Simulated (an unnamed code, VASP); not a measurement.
## Pt in VASP and in the unnamed code

The input INCAR:

```
SYSTEM = Pt
ALGO = Normal
DIPOL = 0.5 0.5 0.457
EDIFF = 1E-7
ENCUT = 520
GGA = PE
IDIPOL = 3
ISIF = 2
ISMEAR = 0
IVDW = 12
LASPH = .TRUE.
LCHARG = .FALSE.
LDIPOL = .TRUE.
LREAL = Auto
LWAVE = .FALSE.
NBANDS = 94
NELM = 100
PREC = Accurate
SIGMA = 0.1
```

The input KPOINTS:

```
k-points
0
G
  4 4 1
  0 0 0
```

POSCAR

```
Pt
1.0
    5.5557316927      0.0000000000      0.0000000000
    0.0000000000      5.5557316927      0.0000000000
    0.0000000000      0.0000000000     23.8927433315
Pt
16
Direct
    0.2500000000      0.2500000000      0.3348296966
    0.2500000000      0.7500000000      0.3348296966
    0.7500000000      0.2500000000      0.3348296966
    0.7500000000      0.7500000000      0.3348296966
    0.5000000000      0.5000000000      0.4170407574
    0.5000000000      0.0000000000      0.4170407574
    0.0000000000      0.5000000000      0.4170407574
    0.0000000000      0.0000000000      0.4170407574
    0.7502267728      0.7494223634      0.4981611367
    0.7504861760      0.2490904440      0.4982302543
    0.2502032560      0.7497218263      0.4980639004
    0.2503680904      0.2494684828      0.4981753349
    0.0017732859     -0.0020726275      0.5785538214
    0.0007758633      0.4997845948      0.5783201253
    0.4992794822     -0.0017968282      0.5783069785
    0.5016109221      0.4981578391      0.5786038474
```

Input for the unnamed code:

```yaml
crystal:
  lattice:
    - [5.5557316927, 0.0, 0.0]
    - [0.0, 5.5557316927, 0.0]
    - [0.0, 0.0, 23.8927433315]
  atoms:
    - { symbol: Pt, position: [0.25, 0.25, 0.3348296966] }
    - { symbol: Pt, position: [0.25, 0.75, 0.3348296966] }
    - { symbol: Pt, position: [0.75, 0.25, 0.3348296966] }
    - { symbol: Pt, position: [0.75, 0.75, 0.3348296966] }
    - { symbol: Pt, position: [0.5, 0.5, 0.4170407574] }
    - { symbol: Pt, position: [0.5, 0.0, 0.4170407574] }
    - { symbol: Pt, position: [0.0, 0.5, 0.4170407574] }
    - { symbol: Pt, position: [0.0, 0.0, 0.4170407574] }
    - { symbol: Pt, position: [0.7502267728, 0.7494223634, 0.4981611367] }
    - { symbol: Pt, position: [0.750486176, 0.249090444, 0.4982302543] }
    - { symbol: Pt, position: [0.250203256, 0.7497218263, 0.4980639004] }
    - { symbol: Pt, position: [0.2503680904, 0.2494684828, 0.4981753349] }
    - { symbol: Pt, position: [0.0017732859, -0.0020726275, 0.5785538214] }
    - { symbol: Pt, position: [0.0007758633, 0.4997845948, 0.5783201253] }
    - { symbol: Pt, position: [0.4992794822, -0.0017968282, 0.5783069785] }
    - { symbol: Pt, position: [0.5016109221, 0.4981578391, 0.5786038474] }
basis:
  ecutwfc: 420
kpoints:
  mp_grid: { grid: [4, 4, 1] }
hamiltonian:
  xc: pbe
  dispersion: d3bj
scf:
  occupations: { method: gaussian, width: 0.1 }
output:
  forces: true
  eigenvalues: true
  write_density: true
  volumetric_format: npy
efield:
  axis: 3
  dipole_correction: true
  ramp_width: 0.04
```

Alike in both runs: task single point; functional PBE; dispersion D3(BJ); k mesh 4 × 4 × 1; occupations gaussian, width 0.1 eV; no spin polarisation.

|  | VASP | unnamed code |
| --- | --- | --- |
| version | VASP 6.6.1 | unnamed code |
| potentials or method | VASP PAW PBE potentials, release 64 (Pt) | scalar-relativistic, plane waves, PAW |
| plane-wave cutoff (eV) | 520 | 420 |
| valence electrons in the cell | 160 | 288 |

```tsv
	VASP	unnamed code	unnamed code less VASP
gap on the k mesh at the Fermi level (eV)	none	none	-
rms of the force components (eV/Å)	0.137	0.138	+0.0008
```

Atom by atom the forces differ by 0.009 eV/Å (rms over components). A gap of «none» marks a metal or a gap that the smearing closes. VASP's potentials hold 160 valence electrons a cell and the unnamed code's 288, so a difference there can come from the potentials and not from the codes.

Neither program's run includes spin-orbit coupling.

Run times:

- unnamed code: 20 s of wall time on 4 threads of an Intel Xeon 6975P-C (Granite Rapids), started by `dft run input.yaml --threads 4 --pin off --max-ram 10240MiB --backend cpu --events-out ev --progress --plain --runs-dir out`.

Each run was timed once on a host shared with other jobs, which can slow it. A run may also have computed things that aren't shown. The unnamed code was a development build.
